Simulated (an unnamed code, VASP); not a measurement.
As in VASP and in the unnamed code

Contents of INCAR:

```
  ALGO = Normal
  EDIFF = 1E-6
  ENCUT = 520
  GGA = PS
  ISIF = 2
  ISMEAR = 0
  LASPH = T
  LCHARG = F
  LREAL = F
  LWAVE = F
  NBANDS = 12
  NELM = 80
  PREC = Accurate
  SIGMA = 0.15
```

The input KPOINTS:

```
k-points
0
Gamma
  18 18 18
```

File POSCAR:

```
As
1.0
    1.8233569738      1.0527156396      3.4857700000
   -1.8233569738      1.0527156396      3.4857700000
    0.0000000000     -2.1054312793      3.4857700000
As
2
Direct
    0.2275400000      0.2275400000      0.2275400000
    0.7724600000      0.7724600000      0.7724600000
```

Input for the unnamed code:

```yaml
crystal:
  lattice:
    - [1.8233569738, 1.0527156396, 3.48577]
    - [-1.8233569738, 1.0527156396, 3.48577]
    - [0.0, -2.1054312793, 3.48577]
  atoms:
    - { symbol: As, position: [0.22754, 0.22754, 0.22754] }
    - { symbol: As, position: [0.77246, 0.77246, 0.77246] }
basis:
  ecutwfc: 420
kpoints:
  mp_grid: { grid: [18, 18, 18] }
hamiltonian:
  xc: pbesol
scf:
  occupations: { method: gaussian, width: 0.15 }
output:
  forces: true
  stress: true
  eigenvalues: true
```

Change from the starting cell: strain -0.030 along x and y, +0.000 along z, atoms carried along.

Alike in both runs: task single point; functional PBEsol; k mesh 18 × 18 × 18; occupations gaussian, width 0.15 eV; no spin polarisation.

|  | VASP | unnamed code |
| --- | --- | --- |
| version | VASP 6.6.1 | unnamed code |
| potentials or method | VASP PAW PBE potentials, release 64 (As) | scalar-relativistic, plane waves, PAW |
| plane-wave cutoff (eV) | 520 | 420 |
| valence electrons in the cell | 10 | 30 |

|  | VASP | unnamed code | unnamed code less VASP |
| --- | --- | --- | --- |
| gap on the k mesh at the Fermi level (eV) | none | none | - |
| pressure (GPa) | 6.6 | 6.0 | -0.59 |
| traceless stress, the component that is largest in VASP (GPa) | -2.30 | -2.18 | +0.119 |
| rms of the force components (eV/Å) | 0.395 | 0.343 | -0.0519 |

VASP's potentials were made for PBE, not for PBEsol. Atom by atom the forces differ by 0.052 eV/Å (rms over components). A gap of «none» marks a metal or a gap that the smearing closes. VASP's potentials hold 10 valence electrons a cell and the unnamed code's 30, so a difference there can come from the potentials and not from the codes.

Cost of the runs:

- unnamed code: 17 s of wall time on 1 thread of an Arm Neoverse V2, started by `dft run input.yaml --threads 1 --pin off --max-ram 2560MiB --backend cpu --events-out ev --progress --plain --runs-dir out`.

Each run was timed once on a shared host, so it is rough. A run may also have computed things that aren't shown. The unnamed code was a development build.
